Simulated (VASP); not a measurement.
# Al15N15O (a cell with a defect) in VASP: further runs, part 3 of 4

VASP 6.6.1. The steps go on from the part before.

### Step 4. Electric field gradients, PBE, collinear spin

INCAR reads:

```
PREC     = Accurate       # precision mode
ENCUT    = 520            # plane-wave cutoff, eV
EDIFF    = 1E-8           # SCF threshold, eV
ISMEAR   = -1             # smearing method
SIGMA    = 0.01           # smearing width, eV
LREAL    = Auto         
LASPH    = T              # aspherical terms in the spheres
NELM     = 200            # most SCF steps
ALGO     = Normal         # electronic algorithm
ISIF     = 2              # what is computed and relaxed
LWAVE    = F              # write WAVECAR
LCHARG   = F              # write CHGCAR
ISPIN    = 2              # spin polarisation
MAGMOM   = 0 0 0 0 0 0 0 0 0 0 0 0 0 0 0 0 0.01 0.01 0.13 0.31 0 0.01 0 0.3 0 0.01 0 0 0 0 0 # initial moments
LORBIT   = 11             # projections on sites
NUPDOWN  = 1.0            # fixed moment
GGA      = PE             # functional
LEFG     = T            
NELECT   = 127.0        
NBANDS   = 88             # bands
GGA_COMPAT= F            
ISYM     = -1           
KPAR     = 1
```

KPOINTS reads:

```
explicit points
4
Reciprocal
  0.25000000   0.25000000   0.25000000 2
  0.25000000   0.25000000   0.75000000 2
  0.25000000   0.75000000   0.25000000 2
  0.25000000   0.75000000   0.75000000 2
```

POSCAR reads:

```
Al15N15O
1.0
    6.2595139128      0.0000000578      0.0000000000
   -3.1297570064      5.4208980350      0.0000000000
    0.0000000000      0.0000000000     10.0348065929
Al O N
15 1 15
Direct
    0.3329488947      0.1674328933      0.2522640480
    0.3287629836      0.1712145416      0.7486265185
    0.1646385985      0.3352904917      0.9978082713
    0.3360141771      0.6666932551      0.2544204827
    0.1691601987      0.8324239754      0.4994491601
    0.3300127175      0.6653614638      0.7467072548
    0.1664138987      0.8351848181      1.0012378006
    0.8330986320      0.1641516285      0.2543819965
    0.6673700674      0.3304450010      0.4994394873
    0.8347143164      0.1700032272      0.7467638790
    0.6647801653      0.3337025127      1.0012861406
    0.8333313193      0.6669881168      0.2503624886
    0.6679116761      0.8318309315      0.5033739700
    0.8324524608      0.6676022811      0.7496321035
    0.6652682389      0.8347848863      0.9990941715
    0.3435809744      0.1566612540      0.4340190927
    0.1680885237      0.3320920374      0.1908152100
    0.3314353097      0.1682107236      0.9413034893
    0.1651021979      0.3350721507      0.7041628271
    0.3536830807      0.7002324813      0.4373866036
    0.1680071557      0.8333513273      0.1908837990
    0.3313139362      0.6719635218      0.9406680014
    0.1672761522      0.8371670734      0.6887553340
    0.7987249189      0.1454107593      0.4371142623
    0.6673000773      0.3328005910      0.1908190412
    0.8279326799      0.1687319694      0.9407675446
    0.6631253417      0.3328582842      0.6887963379
    0.8338896307      0.6660061756      0.4399942237
    0.6692348649      0.8308488398      0.1873099712
    0.8318244775      0.6682198841      0.9398842078
    0.6673576884      0.8325804378      0.6936233154
```

Potentials or basis: VASP PAW PBE potentials, release 64 (Al, O, N).

Run with:

```bash
> cat potpaw_PBE.64/Al/POTCAR potpaw_PBE.64/O/POTCAR potpaw_PBE.64/N/POTCAR > POTCAR
> mpirun -np 4 vasp_std > vasp.out
```

OUTCAR:

```text
PREC = Accurate
   ENCUT = 520
   EDIFF = 1E-8
   ISMEAR = -1
   LREAL = Auto
   LASPH = T
   NELM = 200
   ISIF = 2
   ISPIN = 2
   LORBIT = 11
   NUPDOWN = 1.0
   GGA = PE
   NELECT = 127.0
   ISYM = -1

 ion  position               nearest neighbor table
   1  0.333  0.167  0.252-  16 1.83  17 1.89  21 1.91  25 1.91   9 3.07   5 3.07  11 3.09   7 3.10
                             4 3.12   8 3.12  12 3.13  12 3.13   3 3.14   8 3.14   4 3.14
   2  0.329  0.171  0.749-  19 1.83  23 1.91  27 1.91  18 1.93   3 3.07  10 3.09   6 3.09   9 3.10
                             5 3.10   7 3.12  11 3.12  14 3.13  14 3.13   6 3.17  10 3.17
   3  0.165  0.335  0.998-  18 1.90  26 1.91  22 1.91  17 1.94   2 3.07  10 3.09   6 3.09   7 3.12
                            11 3.12  15 3.13  15 3.13  11 3.14   7 3.14   1 3.14   4 3.14   8 3.14
   4  0.336  0.667  0.254-  20 1.85  17 1.92  21 1.92  29 1.93   5 3.05  13 3.08  12 3.11   8 3.11
                             1 3.12  15 3.12   7 3.13   3 3.14   1 3.14   8 3.15  12 3.15
   5  0.169  0.832  0.499-  20 1.83  16 1.88  23 1.90  28 1.91   4 3.05   6 3.05   1 3.07  12 3.09
                             2 3.10  14 3.10   9 3.12  13 3.12  13 3.14   9 3.14
   6  0.330  0.665  0.747-  19 1.84  23 1.90  31 1.90  22 1.95   5 3.05  13 3.05   2 3.09   3 3.09
                            10 3.10  15 3.12  14 3.12   7 3.13  14 3.14  10 3.16   2 3.17
   7  0.166  0.835  0.001-  22 1.88  18 1.90  21 1.90  30 1.92  12 3.08   1 3.10  14 3.11  11 3.12
[... 937 lines left out ...]
----------------------------------------------------------------------
   1     -10.125    -2.784    12.910       0.569
   2      14.224     6.034   -20.259       0.404
   3      -5.979    -3.563     9.542       0.253
   4       7.991     7.152   -15.142       0.055
   5      23.371     0.838   -24.209       0.931
   6      17.946     2.426   -20.372       0.762
[... 23 lines left out ...]
  30       0.690     0.611    -1.302       0.061
  31      -2.370    -2.103     4.473       0.060
----------------------------------------------------------------------

           NMR quadrupolar parameters

 Cq : quadrupolar parameter    Cq=e*Q*V_zz/h
 eta: asymmetry parameters     (V_yy - V_xx)/ V_zz
 Q  : nuclear electric quadrupole moment in mb (millibarn)
----------------------------------------------------------------------
 ion       Cq(MHz)       eta       Q (mb)
----------------------------------------------------------------------
   1       0.031       0.569       1.000
   2      -0.049       0.404       1.000
   3       0.023       0.253       1.000
   4      -0.037       0.055       1.000
   5      -0.059       0.931       1.000
   6      -0.049       0.762       1.000
[... 23 lines left out ...]
  30      -0.003       0.061       1.000
  31       0.011       0.060       1.000
----------------------------------------------------------------------

 total charge

# of ion       s       p       d       tot
------------------------------------------
    1        0.364   0.426   0.000   0.791
    2        0.372   0.444   0.000   0.815
    3        0.366   0.427   0.000   0.793
    4        0.370   0.436   0.000   0.806
    5        0.367   0.430   0.000   0.797
    6        0.370   0.440   0.000   0.810
[... 23 lines left out ...]
   30        1.223   2.628   0.000   3.851
   31        1.223   2.641   0.000   3.865
--------------------------------------------------
tot         25.504  49.368   0.000  74.872

 magnetization (x)

# of ion       s       p       d       tot
------------------------------------------
    1       -0.000   0.000   0.000   0.000
    2       -0.000  -0.000   0.000  -0.001
    3        0.000  -0.000   0.000   0.000
    4       -0.001  -0.001   0.000  -0.002
    5       -0.001  -0.001   0.000  -0.002
    6       -0.000  -0.001   0.000  -0.001
[... 23 lines left out ...]
   30       -0.000   0.000   0.000  -0.000
   31       -0.000  -0.001   0.000  -0.002
--------------------------------------------------
tot          0.014   0.667   0.000   0.680
```

stdout:

```text
POSCAR found type information on POSCAR AlO N
 POSCAR found :  3 types and      31 ions
 scaLAPACK will be used
 LDA part: xc-table for (Slater+PW92), standard interpolation
 POSCAR, INCAR and KPOINTS ok, starting setup
 FFT: planning ... GRIDC
 FFT: planning ... GRID_SOFT
 FFT: planning ... GRID
 WAVECAR not read
 entering main loop
 the old and the new charge density differ
 old charge density:   126.00000 new  127.00000
    0.339E+01
ion   1
     0.0000349    -0.1302211    -0.1813292    -0.4336717     0.3226729     0.0655121
     0.0000480    -0.1302211    -0.1813292    -0.4336717     0.3226729     0.0655121
     0.0000661    -0.1302211    -0.1813292    -0.4336717     0.3226729     0.0655121
     0.0000910    -0.1302211    -0.1813292    -0.4336717     0.3226729     0.0655121

     0.0000349    -2.0231695    -2.7776717    -8.4337801     4.9429026     1.0195677
     0.0000480    -2.0231678    -2.7776694    -8.4337729     4.9428985     1.0195668
     0.0000661    -2.0231650    -2.7776655    -8.4337607     4.9428915     1.0195654
     0.0000910    -2.0231602    -2.7776590    -8.4337406     4.9428800     1.0195630
[... 100 lines left out ...]
ion  11
     0.0000349    -0.1043413     0.0966146    -0.1419227    -0.0993789     0.1245361
     0.0000480    -0.1043413     0.0966146    -0.1419227    -0.0993789     0.1245361
     0.0000661    -0.1043413     0.0966146    -0.1419227    -0.0993789     0.1245361
     0.0000910    -0.1043413     0.0966146    -0.1419227    -0.0993789     0.1245361

     0.0000349    -1.5206132     1.5277991    -2.2646472    -1.5891094     1.8732834
     0.0000480    -1.5206119     1.5277978    -2.2646453    -1.5891081     1.8732818
     0.0000661    -1.5206098     1.5277956    -2.2646421    -1.5891058     1.8732792
     0.0000910    -1.5206062     1.5277920    -2.2646
```

Run time: 1.7 min. Hardware: 4 MPI ranks of Intel Xeon 6975P-C (Granite Rapids), shared host; peak memory 0.28 GiB.

Results:

```
Free energy                                           : -220.9051 eV
Largest force                                         : 0.440 eV/Å
Net moment                                            : 1.00 μB per cell
Site moments                                          : Al +0.00, -0.00, -0.01 (each value once); O +0.00; N +0.01, +0.12, +0.27, +0.00, -0.00 (each value once) μB
Largest electric field gradient by atom               : Al +12.9, -20.3, +9.5, -15.1, -24.2, -20.4, -4.9, -15.4, -24.3, -4.8, -4.2, +12.8, -5.6, +1.9 (each value once); O -67.1; N +2.0, -2.4, +9.7, +38.4, +3.2, -4.3, +3.6, +38.1, +3.3, -4.2, +6.4, -5.7, -1.3, +4.5 (each value once) V/Å²
Valence electrons inside the program's atomic spheres : Al 0.79, 0.81, 0.80, 0.84 (each value once); O 5.13; N 3.84, 3.85, 3.81, 3.80, 3.87 (each value once)
```

Forces in eV/Å, atoms in the order of the input:
```
Al   0.120 -0.067 -0.168
Al  -0.051  0.041 -0.032
Al  -0.113  0.068 -0.264
Al   0.094 -0.035 -0.291
Al  -0.217  0.168  0.035
Al   0.117 -0.304 -0.024
Al  -0.086  0.115 -0.137
Al   0.110 -0.069 -0.311
Al  -0.247  0.131  0.043
Al   0.326  0.052 -0.025
Al  -0.150  0.013 -0.156
Al   0.119 -0.050 -0.146
Al   0.186 -0.129  0.203
Al   0.157 -0.089 -0.081
Al  -0.174  0.096 -0.123
O    0.283 -0.183  0.031
N   -0.211  0.110  0.175
N    0.262 -0.127  0.194
N   -0.203  0.104  0.376
N   -0.039 -0.083 -0.098
N   -0.201  0.066  0.161
N    0.210 -0.063  0.131
N   -0.160  0.074  0.041
N    0.058  0.111 -0.078
N   -0.179  0.103  0.167
N    0.166 -0.152  0.121
N   -0.160  0.088  0.036
N    0.113 -0.072  0.107
N   -0.147  0.086  0.144
N    0.209 -0.121  0.087
N   -0.189  0.119 -0.117
```

Electric field gradients, principal values (V/Å²):
| atom | least | middle | greatest (by size) |
| --- | --- | --- | --- |
| 1 Al | -2.784 | -10.125 | 12.910 |
| 2 Al | 6.034 | 14.224 | -20.259 |
| 3 Al | -3.563 | -5.979 | 9.542 |
| 4 Al | 7.152 | 7.991 | -15.142 |
| 5 Al | 0.838 | 23.371 | -24.209 |
| 6 Al | 2.426 | 17.946 | -20.372 |
| 7 Al | 0.754 | 4.153 | -4.908 |
| 8 Al | 7.550 | 7.838 | -15.387 |
| 9 Al | 1.246 | 23.012 | -24.259 |
| 10 Al | 2.354 | 17.940 | -20.294 |
| 11 Al | 0.824 | 3.997 | -4.822 |
| 12 Al | 0.417 | 3.803 | -4.220 |
| 13 Al | -1.138 | -11.707 | 12.845 |
| 14 Al | 0.848 | 4.761 | -5.609 |
| 15 Al | -0.148 | -1.745 | 1.892 |
| 16 O | 31.755 | 35.318 | -67.072 |
| 17 N | -0.502 | -1.452 | 1.954 |
| 18 N | 0.975 | 1.445 | -2.421 |
| 19 N | -3.733 | -6.000 | 9.733 |
| 20 N | -17.248 | -21.130 | 38.378 |
| 21 N | -0.625 | -2.559 | 3.184 |
| 22 N | 1.316 | 2.977 | -4.293 |
| 23 N | -0.583 | -3.013 | 3.595 |
| 24 N | -17.134 | -20.976 | 38.110 |
| 25 N | -0.696 | -2.585 | 3.281 |
| 26 N | 1.294 | 2.944 | -4.238 |
| 27 N | -0.683 | -2.905 | 3.587 |
| 28 N | -2.052 | -4.373 | 6.425 |
| 29 N | 2.490 | 3.160 | -5.651 |
| 30 N | 0.611 | 0.690 | -1.302 |
| 31 N | -2.103 | -2.370 | 4.473 |

Caveat: the cell carries a net charge on a neutralising background, which shifts energy and pressure; without QUAD_EFG the Cq values of the log hold for a quadrupole moment of 1 mb, not for the nuclei; the total moment is fixed, so each spin has its own Fermi level and the state may be an excited one.

[end of part 3 of 4]
